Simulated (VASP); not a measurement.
# Tl (Fm-3m) in VASP: a series of runs

Tl is run at these levels: r2SCAN; tasks: single point, relaxation of cell and atoms.

Program: VASP 6.6.1. These are calculated values, not measurements. Logs are shortened: lines on timing, memory, paths and dates and some standing lists are left out, and cuts for length are marked.

### 1 The cell of the first run

Symmetry: Fm-3m, No. 225, cubic system. The conventional cell has a = 4.916 Å, b = 4.916 Å, c = 4.916 Å, α = 90.00°, β = 90.00°, γ = 90.00°. Within 4.6 Å of Tl (site symmetry m-3m) lie 12 Tl at 3.48 Å.

This isn't the form of Tl at room conditions, which is hcp.

### 2 Single point, r2SCAN

POSCAR

```
Tl
1.0
    0.0000000000      2.4580133538      2.4580133538
    2.4580133538      0.0000000000      2.4580133538
    2.4580133538      2.4580133538      0.0000000000
Tl
1
Direct
    0.0000000000      0.0000000000      0.0000000000
```

INCAR.step1

```
  ALGO = Normal
  EDIFF = 1E-4
  ENCUT = 520
  GGA = PE
  ISMEAR = 0
  LASPH = True
  LCHARG = False
  LREAL = False
  LWAVE = True
  NBANDS = 12
  NELM = 80
  PREC = Accurate
  SIGMA = 0.1
```

INCAR.step2

```
  ALGO = Normal
  EDIFF = 1E-6
  ENCUT = 520
  ISIF = 2
  ISMEAR = 0
  ISTART = 1
  LASPH = True
  LCHARG = False
  LMIXTAU = True
  LREAL = False
  LWAVE = False
  METAGGA = R2SCAN
  NBANDS = 12
  NELM = 80
  PREC = Accurate
  SIGMA = 0.1
```

KPOINTS

```
k-points
0
Gamma
  16 16 16
```

Potentials or basis: VASP PAW PBE potentials, release 64 (Tl_d).

Command:

```bash
> cat potpaw_PBE.64/Tl_d/POTCAR > POTCAR
> cp INCAR.step1 INCAR
> mpirun -np 1 vasp_std > vasp.out
> cp INCAR.step2 INCAR
> mpirun -np 1 vasp_std > vasp.out
```

OUTCAR:

```text
EDIFF = 1E-6
   ENCUT = 520
   ISIF = 2
   ISMEAR = 0
   ISTART = 1
   LASPH = True
   LREAL = False
   METAGGA = R2SCAN
   NELM = 80
   PREC = Accurate

 ion  position               nearest neighbor table
   1  0.000  0.000  0.000-

  LATTYP: Found a face centered cubic cell.
 ALAT       =     4.9160267076

  Lattice vectors:

 A1 = (   0.0000000000,   2.4580133538,   2.4580133538)
 A2 = (   2.4580133538,   0.0000000000,   2.4580133538)
 A3 = (   2.4580133538,   2.4580133538,   0.0000000000)

Analysis of symmetry for initial positions (statically):
=====================================================================
 Subroutine PRICEL returns:
 Original cell was already a primitive cell.

 Routine SETGRP: Setting up the symmetry group for a
 face centered cubic supercell.

 Subroutine GETGRP returns: Found 48 space group operations
 (whereof 48 operations were pure point group operations)
 out of a pool of 48 trial point group operations.

The static configuration has the point symmetry O_h .

Analysis of symmetry for dynamics (positions and initial velocities):
=====================================================================
 Subroutine PRICEL returns:
 Original cell was already a primitive cell.

 Routine SETGRP: Setting up the symmetry group for a
 face centered cubic supercell.

 Subroutine GETGRP returns: Found 48 space group operations
 (whereof 48 operations were pure point group operations)
 out of a pool of 48 trial point group operations.

The dynamic configuration has the point symmetry O_h .

 Subroutine INISYM returns: Found 48 space group operations
 (whereof 48 operations are pure point group operations),
 and found     1 'primitive' translations

----------------------------------------------------------------------------------------

                                     Primitive cell

  volume of cell :      29.7018

  direct lattice vectors                    reciprocal lattice vectors
     0.000000000  2.458013354  2.458013354    -0.203416307  0.203416307  0.203416307
     2.458013354  0.000000000  2.458013354     0.203416307 -0.203416307  0.203416307
     2.458013354  2.458013354  0.000000000     0.203416307  0.203416307 -0.203416307

  length of vectors
     3.476155821  3.476155821  3.476155821     0.352327380  0.352327380  0.352327380

  position of ions in fractional coordinates (direct lattice)
     0.000000000  0.000000000  0.000000000

  ion indices of the primitive-cell ions
   primitive index   ion index
                 1           1

----------------------------------------------------------------------------------------

 KPOINTS: k-points

Automatic generation of k-mesh.
 Grid dimensions read from file:
 generate k-points for:   16   16   16

 Generating k-lattice:

  Cartesian coordinates                     Fractional coordinates (reciprocal lattice)
    -0.012713519  0.012713519  0.012713519     0.062500000  0.000000000  0.000000000
     0.012713519 -0.012713519  0.012713519     0.000000000  0.062500000  0.000000000
     0.012713519  0.012713519 -0.012713519     0.000000000  0.000000000  0.062500000

  Length of vectors
     0.022020461  0.022020461  0.022020461

  Shift w.r.t. Gamma in fractional coordinates (k-lattice)
     0.000000000  0.000000000  0.000000000

 Subroutine IBZKPT returns following result:
 ===========================================

 Found    145 irreducible k-points:

 Following reciprocal coordinates:
            Coordinates               Weight
  0.000000  0.000000  0.000000      1.000000
  0.062500  0.000000  0.000000      8.000000
  0.125000  0.000000  0.000000      8.000000
  0.187500  0.000000  0.000000      8.000000
  0.250000  0.000000  0.000000      8.000000
  0.312500  0.000000  0.000000      8.000000
[... 16 lines left out ...]
 -0.125000  0.062500  0.000000     24.000000
 -0.062500  0.062500  0.000000     12.000000
 [... further k-points ...]
   k-points           NKPTS =    145   k-points in BZ     NKDIM =    145   number of bands    NBANDS=     12
   number of dos      NEDOS =    301   number of ions     NIONS =      1
   total plane-waves  NPLWV =  21952
   dimension x,y,z NGX =    28 NGY =   28 NGZ =   28
   dimension x,y,z NGXF=    56 NGYF=   56 NGZF=   56
   ions per type =               1
   NGX,Y,Z   is equivalent  to a cutoff of  13.39, 13.39, 13.39 a.u.
   NGXF,Y,Z  is equivalent  to a cutoff of  26.78, 26.78, 26.78 a.u.
 SYSTEM =  unknown system
   PREC   = accura    normal or accurate (medium, high low for compatibility)
   ISTART =      1    job   : 0-new  1-cont  2-samecut
   ICHARG =      0    charge: 1-file 2-atom 10-const
   ISPIN  =      1    spin polarized calculation?
   LNONCOLLINEAR =      F non collinear calculations
   LSORBIT =      F    spin-orbit coupling
   LASPH  =      T    aspherical Exc in radial PAW
   ENCUT  =  520.0 eV  38.22 Ry    6.18 a.u.   6.46  6.46  6.46*2*pi/ulx,y,z
   NELM   =     80;   NELMIN=  2; NELMDL=  0     # of ELM steps
   EDIFF  = 0.1E-05   stopping-criterion for ELM
   LREAL  =      F    real-space projection
   EDIFFG = 0.1E-04   stopping-criterion for IOM
   NSW    =      0    number of steps for IOM
   IBRION =     -1    ionic relax: 0-MD 1-quasi-New 2-CG
   NFREE  =      0    steps in history (QN), initial steepest desc. (CG)
   ISIF   =      2    stress and relaxation
   ISYM   =      2    0-nonsym 1-usesym 2-fastsym
   POTIM  = 0.5000    time-step for ionic-motion
   TEBEG  =    0.0;   TEEND  =   0.0 temperature during run
   PSTRESS=    0.0 pullay stress
   NELECT =      13.0000    total number of electrons
   NUPDOWN=      -1.0000    fix difference up-down
   EMIN   =  10.00;   EMAX   =-10.00  energy-range for DOS
   EFERMI =   0.00;   METHOD = LEGACY
   ISMEAR =     0;   SIGMA  =   0.10  broadening in eV -4-tet -1-fermi 0-gaus
   EFERMI_NEDOS =   21; number of points for ismear=-14 and -15
   IALGO  =     38    algorithm
   IMIX   =      4    mixing-type and parameters
     AMIX     =   0.40;   BMIX     =  1.00
     AMIX_MAG =   1.60;   BMIX_MAG =  1.00
  volume/ion in A,a.u.               =      29.70       200.44
  Fermi-wavevector in a.u.,A,eV,Ry     =   1.242973  2.348878 21.020756  1.544982
  Thomas-Fermi vector in A             =   2.377304
   LORBIT       =      0    0 simple, 1 ext, 2 COOP (PROOUT), +10 PAW based schemes
   METAGGA = R2SCAN    functional components
   LHFCALC =     F    Hartree Fock is set to
   AEXX    =    0.0000 exact exchange contribution
   IVDW    =     0    specifies the selected vdW correction
   LEPSILON=     F    determine dielectric tensor
   LRPA    =     F    only Hartree local field effects (RPA)
 non-spin polarized calculation
 Gauss-broadening in eV      SIGMA  =   0.10
  energy-cutoff  :      520.00
  volume of cell :       29.70
 maximum number of plane-waves:       821
 NGX is ok and might be reduce to    28
   NGX = 13   NGY = 13   NGZ = 13

 number of electron      12.9999999 magnetization

 Free energy of the ion-electron system (eV)
  ---------------------------------------------------
  ext. energy  EPLUGINS =         0.00000000
  ---------------------------------------------------
  free energy    TOTEN  =       -53.15979540 eV

  energy without entropy =      -53.15683077  energy(sigma->0) =      -53.15831309

 E-fermi :   6.1664     XC(G=0): -10.6171

 val. band max:        6.1641829011   @ k =  -0.3125   0.1875   0.0000
 cond. band min:       6.1693653777   @ k =  -0.3125   0.2500   0.0000
 fundamental gap:      0.0051824766
 Fermi energy:         6.1663516281

 k-point     1 :       0.0000    0.0000    0.0000
  band No.  band energies     occupation
      1      -5.9816      2.00000
      2      -5.9816      2.00000
      3      -5.9816      2.00000
      4      -5.7233      2.00000
      5      -5.7233      2.00000
      6      -4.0469      2.00000
      7      16.4319      0.00000
      8      16.4319      0.00000
      9      16.4319      0.00000
     10      17.6982      0.00000
     11      20.8801      0.00000
     12      21.5252      0.00000

 k-point     2 :       0.0625    0.0000    0.0000
  band No.  band energies     occupation
      1      -5.9841      2.00000
      2      -5.9715      2.00000
      3      -5.9715      2.00000
      4      -5.7248      2.00000
      5      -5.7248      2.00000
      6      -3.9631      2.00000
      7      15.4112      0.00000
      8      16.3348      0.00000
      9      16.3348      0.00000
     10      17.6137      0.00000
     11      21.1531      0.00000
     12      21.6941      0.00000

 k-point     3 :       0.1250    0.0000    0.0000
  band No.  band energies     occupation
      1      -5.9944      2.00000
      2      -5.9466      2.00000
      3      -5.9466      2.00000
      4      -5.7249      2.00000
      5      -5.7249      2.00000
      6      -3.7075      2.00000
      7      13.4187      0.00000
      8      16.0741      0.00000
      9      16.0741      0.00000
     10      17.5455      0.00000
     11      21.2673      0.00000
     12      22.1450      0.00000

 k-point     4 :       0.1875    0.0000    0.0000
  band No.  band energies     occupation
      1      -6.0168      2.00000
      2      -5.9237      2.00000
      3      -5.9237      2.00000
      4      -5.7097      2.00000
      5      -5.7097      2.00000
      6      -3.2736      2.00000
      7      11.2885      0.00000
      8      15.7142      0.00000
      9      15.7142      0.00000
     10      17.4817      0.00000
     11      20.7380      0.00000
     12      21.6870      0.00000

 k-point     5 :       0.2500    0.0000    0.0000
  band No.  band energies     occupation
      1      -6.0502      2.00000
      2      -5.9202      2.00000
      3      -5.9202      2.00000
      4      -5.6668      2.00000
      5      -5.6668      2.00000
      6      -2.6605      2.00000
      7       9.2184      0.00000
      8      15.3187      0.00000
      9      15.3187      0.00000
     10      17.4072      0.00000
     11      20.0614      0.00000
     12      21.0757      0.00000
[... 228 lines left out ...]
      1      -6.0537      2.00000
      2      -5.9230      2.00000
      3      -5.9105      2.00000
      4      -5.6873      2.00000
      5      -5.6230      2.00000
      6      -2.3419      2.00000
      7       8.6065      0.00000
      8      13.7928      0.00000
      9      15.7749      0.00000
     10      17.7569      0.00000
     11      19.4394      0.00000
     12      20.4667      0.00000

 k-point    22 :      -0.1875    0.0625    0.0000
  band No.  band energies     occupation
      1      -6.0230      2.00000
      2      -5.9165      2.00000
      3      -5.9084      2.00000
      4      -5.7359      2.00000
      5      -5.6716      2.00000
      6      -3.0120      2.00000
      7      10.6200      0.00000
      8      14.1368      0.00000
      9      16.2629      0.00000
     10      17.9270      0.00000
     11      19.8784      0.00000
     12      20.8803      0.00000

 k-point    23 :      -0.1250    0.0625    0.0000
  band No.  band energies     occupation
      1      -6.0023      2.00000
      2      -5.9309      2.00000
      3      -5.9274      2.00000
      4      -5.7478      2.00000
      5      -5.7017      2.00000
      6      -3.5064      2.00000
      7      12.6985      0.00000
      8      14.5911      0.00000
      9      16.5651      0.00000
     10      17.8918      0.00000
     11      20.5129      0.00000
     12      21.4876      0.00000

 k-point    24 :      -0.0625    0.0625    0.0000
  band No.  band energies     occupation
      1      -5.9912      2.00000
      2      -5.9589      2.00000
      3      -5.9503      2.00000
      4      -5.7379      2.00000
      5      -5.7156      2.00000
      6      -3.8219      2.00000
      7      14.5533      0.00000
      8      15.2832      0.00000
      9      16.5848      0.00000
     10      17.7132      0.00000
     11      21.0063      0.00000
     12      21.5868      0.00000

 [... further k-points ...]

------------------------ aborting loop because EDIFF is reached ----------------------------------------

  FORCE on cell =-STRESS in cart. coord.  units (eV):
  Direction    XX          YY          ZZ          XY          YZ          ZX
  --------------------------------------------------------------------------------------
  -------------------------------------------------------------------------------------
  Total        0.0036964      0.0036964      0.0036964     -0.0000000     -0.0000000     -0.0000000
  in kB        0.1993922      0.1993922      0.1993922     -0.0000000     -0.0000000     -0.0000000
  external PRESSURE =       0.1993922 kB  Pullay stress =       0.0000000 kB

 VOLUME and BASIS-vectors are now :
 -----------------------------------------------------------------------------
  energy-cutoff  :      520.00
  volume of cell :       29.70
      direct lattice vectors                 reciprocal lattice vectors
     0.000000000  2.458013354  2.458013354    -0.203416307  0.203416307  0.203416307
     2.458013354  0.000000000  2.458013354     0.203416307 -0.203416307  0.203416307
     2.458013354  2.458013354  0.000000000     0.203416307  0.203416307 -0.203416307

 POSITION                                       TOTAL-FORCE (eV/Angst)
 -----------------------------------------------------------------------------------
      0.00000      0.00000      0.00000         0.000000      0.000000      0.000000
 -----------------------------------------------------------------------------------
    total drift:                               -0.000000     -0.000000     -0.000000

  FREE ENERGIE OF THE ION-ELECTRON SYSTEM (eV)
  ---------------------------------------------------
  free  energy   TOTEN  =       -53.1597954047 eV

  energy  without entropy=      -53.1568307730  energy(sigma->0) =      -53.15831309
```

It took 4.4 min on 1 thread of Intel Xeon 8259CL, shared host; peak memory 0.2 GiB.

What came out:

```
Free energy            : -53.1598 eV
Pressure               : 0.0 GPa
Band gap on the k mesh : zero (an odd number of electrons rules out a gap without spin polarisation)
```

Caveat: the PAW data sets were made with another functional, which shifts forces and pressure a little; spin-orbit coupling is left out, which moves the levels of the heavy elements.

### 3 Relaxation of cell and atoms, r2SCAN

POSCAR is that of step 2.

INCAR.step1

```
SYSTEM = Tl
PREC = Accurate
ENCUT = 600
ISMEAR = 0
SIGMA = 0.1
LREAL = .False.
LASPH = .True.
NELM = 100
GGA = PE
ALGO = Normal
EDIFF = 1E-4
LWAVE = .True.
LCHARG = .False.
```

INCAR.step2

```
SYSTEM = Tl
PREC = Accurate
ENCUT = 600
EDIFF = 1E-6
ISMEAR = 0
SIGMA = 0.1
LREAL = .False.
LASPH = .True.
NELM = 100
ALGO = Normal
ISIF = 3
LWAVE = .False.
LCHARG = .False.
METAGGA = R2SCAN
LMIXTAU = .True.
IBRION = 2
NSW = 80
EDIFFG = -0.01
ISTART = 1
```

KPOINTS

```
Automatic mesh
0
Gamma
  14 14 14
  0 0 0
```

Potentials or basis: VASP PAW PBE potentials, release 64 (Tl_d).

Command:

```bash
> cat potpaw_PBE.64/Tl_d/POTCAR > POTCAR
> cp INCAR.step1 INCAR
> mpirun -np 1 vasp_std > vasp.out
> cp INCAR.step2 INCAR
> mpirun -np 1 vasp_std > vasp.out
```

It took 4.7 min on 1 thread of Intel Xeon 8259CL, shared host; peak memory 0.2 GiB.

Results (log left out):

```
Free energy                           : -53.1590 eV
Relaxed volume                        : 29.86 Å³/atom
Relaxed cell                          : a = 3.482 Å, b = 3.482 Å, c = 3.482 Å, α = 60.00°, β = 60.00°, γ = 60.00°
Space group after relaxing (to 0.1 Å) : Fm-3m (No. 225)
Energy gained by relaxing             : 0.1 meV/atom
Ionic steps                           : 2
Pressure after relaxing               : 0.0 GPa
Band gap on the k mesh                : zero (an odd number of electrons rules out a gap without spin polarisation)
```

The path:
```csv
step,energy change (eV),largest force (eV/Å),pressure (GPa),volume (Å³)
1,0.0000,0.0000,0.19,29.70
2,-0.0001,0.0000,0.03,29.86
```

Final structure:
```cif
data_structure
_symmetry_space_group_name_H-M 'P 1'
_symmetry_Int_Tables_number 1
_cell_length_a 3.4822
_cell_length_b 3.4822
_cell_length_c 3.4822
_cell_angle_alpha 60.000
_cell_angle_beta 60.000
_cell_angle_gamma 60.000
_cell_volume 29.86
loop_
_atom_site_label
_atom_site_type_symbol
_atom_site_fract_x
_atom_site_fract_y
_atom_site_fract_z
_atom_site_occupancy
Tl1 Tl 0.00000 0.00000 0.00000 1
```

Levels at points of the mesh, in eV from the Fermi level:
```
           k point  band 2  band 3  band 4  band 5  band 6  band 7  band 8  band 9  band 10
(0.00, 0.00, 0.00)  -12.12  -12.12  -11.86  -11.86  -10.16   10.24   10.24   10.24    11.54
(0.50, 0.00, 0.00)  -12.11  -12.11  -11.63  -11.63   -5.60   -2.78    8.18    8.18    10.96
(0.50, 0.50, 0.00)  -12.34  -11.65  -11.57  -11.57   -3.92   -1.74    4.11    4.11     7.79
```

Caveat: the PAW data sets were made with another functional, which shifts forces and pressure a little; spin-orbit coupling is left out, which moves the levels of the heavy elements. Zero-point motion and thermal expansion aren't in these numbers.

### 4 Relaxation of cell and atoms, r2SCAN

This run uses another cell than the first one, of 26.98 Å³/atom.

POSCAR

```
Tl
1.0
    0.0000000000      2.3806396396      2.3806396396
    2.3806396396      0.0000000000      2.3806396396
    2.3806396396      2.3806396396      0.0000000000
Tl
1
Direct
    0.0000000000      0.0000000000      0.0000000000
```

INCAR.step1

```
SYSTEM = Tl
PREC = Accurate
ENCUT = 600
ISMEAR = 0
SIGMA = 0.1
LREAL = .FALSE.
LASPH = .TRUE.
NELM = 60
GGA = PE
ALGO = Normal
EDIFF = 1E-4
LWAVE = .TRUE.
LCHARG = .FALSE.
```

INCAR.step2

```
SYSTEM = Tl
PREC = Accurate
ENCUT = 600
EDIFF = 1E-6
ISMEAR = 0
SIGMA = 0.1
LREAL = .FALSE.
LASPH = .TRUE.
NELM = 60
ALGO = Normal
ISIF = 3
LWAVE = .FALSE.
LCHARG = .FALSE.
METAGGA = R2SCAN
LMIXTAU = .TRUE.
IBRION = 2
NSW = 80
EDIFFG = -0.01
ISTART = 1
```

KPOINTS

```
Automatic mesh
0
G
  16 16 16
  0 0 0
```

Command:

```bash
> cat potpaw_PBE.64/Tl_d/POTCAR > POTCAR
> cp INCAR.step1 INCAR
> mpirun -np 1 vasp_std > vasp.out
> cp INCAR.step2 INCAR
> mpirun -np 1 vasp_std > vasp.out
```

Run time: 13 min. Hardware: 1 thread of Intel Xeon 8259CL, shared host; peak memory 0.21 GiB.

The run converged. Its results:

```
Free energy                           : -53.1588 eV
Relaxed volume                        : 29.74 Å³/atom
Relaxed cell                          : a = 3.478 Å, b = 3.478 Å, c = 3.478 Å, α = 60.00°, β = 60.00°, γ = 60.00°
Space group after relaxing (to 0.1 Å) : Fm-3m (No. 225)
Energy gained by relaxing             : 32.7 meV/atom
Ionic steps                           : 4
Pressure after relaxing               : 0.0 GPa
Band gap on the k mesh                : zero (an odd number of electrons rules out a gap without spin polarisation)
```

Step by step:
| step | energy change (eV) | largest force (eV/Å) | pressure (GPa) | volume (Å³) |
| --- | --- | --- | --- | --- |
| 1 | 0.0000 | 0.0000 | 4.20 | 26.98 |
| 2 | -0.0327 | 0.0000 | -0.19 | 29.84 |
| 3 | -0.0327 | 0.0000 | 0.08 | 29.68 |
| 4 | -0.0327 | 0.0000 | 0.02 | 29.74 |

Final structure:
```
Tl
1.0
     0.00000    2.45899    2.45899
     2.45899    0.00000    2.45899
     2.45899    2.45899    0.00000
Tl
1
Direct
  0.00000 0.00000 0.00000
```

Levels at points of the mesh, in eV from the Fermi level:
```tsv
k point	band 2	band 3	band 4	band 5	band 6	band 7	band 8	band 9	band 10
(0.00, 0.00, 0.00)	-12.15	-12.15	-11.89	-11.89	-10.21	10.25	10.25	10.25	11.53
(0.50, 0.00, 0.00)	-12.14	-12.14	-11.65	-11.65	-5.62	-2.82	8.19	8.19	10.95
(0.50, 0.50, 0.00)	-12.37	-11.67	-11.59	-11.59	-3.93	-1.77	4.09	4.09	7.79
```

Caveat: the PAW data sets were made with another functional, which shifts forces and pressure a little; spin-orbit coupling is left out, which moves the levels of the heavy elements.

### 5 Overview

```csv
task,cell,k mesh,cutoff (eV),gap on the mesh (eV),pressure (GPa),relaxed volume (Å³/atom)
single point,"a = 3.476 Å, angles 60.0°, 1 atom",16 × 16 × 16,520,none,0.0,-
relaxation of cell and atoms,"relaxed from a = 3.476 Å, angles 60.0°, 1 atom",14 × 14 × 14,600,none,0.0,29.86
relaxation of cell and atoms,"relaxed from a = 3.367 Å, angles 60.0°, 1 atom",16 × 16 × 16,600,none,0.0,29.74
```

Alike in all rows: level r2SCAN; potentials or basis VASP PAW PBE potentials, release 64 (Tl_d); no spin polarisation; smearing gaussian 0.1 eV.

Caveats: the PAW data sets were made with another functional, which shifts forces and pressure a little; spin-orbit coupling is left out, which moves the levels of the heavy elements.

Absolute energies hang on the potentials; compare differences alone.

The gap in the log of VASP goes by the Fermi energy; the results here count the filled bands.